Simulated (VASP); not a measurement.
Runs of VASP 6.6.1 on InSb. The structure is that of space group I4/mmm (No. 139), or close to it. The cells are those of the table. 

```tsv
cell	gap on the mesh (eV)	pressure (GPa)
a = 4.352, b = 4.352, c = 4.564 Å, angles 58.4, 58.4, 63.2°, 2 atoms	none	-3.4
a = 4.295, b = 4.295, c = 4.455 Å, angles 58.8, 58.8, 62.5°, 2 atoms	none	-2.0
a = 4.404, b = 4.404, c = 4.564 Å, angles 58.8, 58.8, 62.4°, 2 atoms	none	(a)
a = 4.404, b = 4.404, c = 4.238 Å, angles 61.2, 61.2, 57.5°, 2 atoms	none	-2.0
```

Alike in all rows: task single point; level PBEsol; potentials or basis VASP PAW PBE potentials, release 64 (In_d, Sb); no spin polarisation; k mesh 14 × 14 × 14; cutoff (eV) 520; smearing gaussian 0.15 eV.

Q: Estimate the missing entries.

A: (a) -4.7.

Caveats: the PAW data sets were made with another functional, which shifts forces and pressure a little; spin-orbit coupling is left out, which moves the levels of the heavy elements; the stress differs along the axes, from -6 to 1 GPa (at least some runs); the stress differs along the axes, from -4 to 2 GPa (at least some runs); the cell stands under tension (at least some runs).

A k mesh can miss the band edges, and the runs leave out spin-orbit coupling on In, Sb.

A gap of «none» marks levels without a gap at the run's occupations.

Cost: 4 timed runs behind this (PBEsol single point; inputs of 2 atoms) took 68 to 99 s of wall time each, on one MPI rank of Intel Xeon 6975P-C (Granite Rapids). Launch command: `mpirun -np 1 vasp_std > vasp.out`. The hosts were shared, so the times are rough.
